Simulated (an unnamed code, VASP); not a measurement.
One calculation of Ga2GeSe2, two programs

```
Ga Ge Se
1.0
     2.01596    1.16392    8.02740
    -2.01596    1.16392    8.02740
     0.00000   -2.32783    8.02740
Ga Ge Se
2 1 2
Cartesian
  0.0000 0.0000 4.9054
  0.0000 0.0000 19.1768
  0.0000 0.0000 0.0000
  0.0000 0.0000 14.4387
  0.0000 0.0000 9.6435
```

Change from the starting cell: species swapped into the Bi2Te2Se type (R-3m, No. 166).

Alike in both runs: functional PBE; k mesh 4 × 4 × 4; occupations gaussian, width 0.15 eV; no spin polarisation.

The unnamed code relaxed the structure, and its values are those at the end. VASP's run is a single point on that final structure, the one shown.

|  | VASP | unnamed code |
| --- | --- | --- |
| version | VASP 6.6.1 | unnamed code |
| potentials or method | VASP PAW PBE potentials, release 64 (Ga_d, Ge_d, Se) | scalar-relativistic, plane waves, PAW |
| plane-wave cutoff (eV) | 520 | 420 |
| valence electrons in the cell | 52 | 72 |

```tsv
	VASP	unnamed code	unnamed code less VASP
gap on the k mesh at the Fermi level (eV)	none	none	-
pressure (GPa)	-0.2	-0.2	-0.04
rms of the force components (eV/Å)	0.011	0.010	-0.0010
```

A gap of «none» marks a metal or a gap that the smearing closes. VASP's potentials hold 52 valence electrons a cell and the unnamed code's 72, so a difference there can come from the potentials and not from the codes.

The k mesh is coarse, so the values compare programs but aren't converged.

Run times:

- unnamed code: 88 s of wall time on 1 thread of an AMD EPYC (Zen 3), started by `dft run input.yaml --threads 1 --pin off --max-ram 2560MiB --backend cpu --events-out ev --progress --plain --runs-dir out`.

Each run was timed once on a host shared with other jobs, which can slow it. The unnamed code's time covers its whole relaxation, of 6 steps. The unnamed code was a development build.
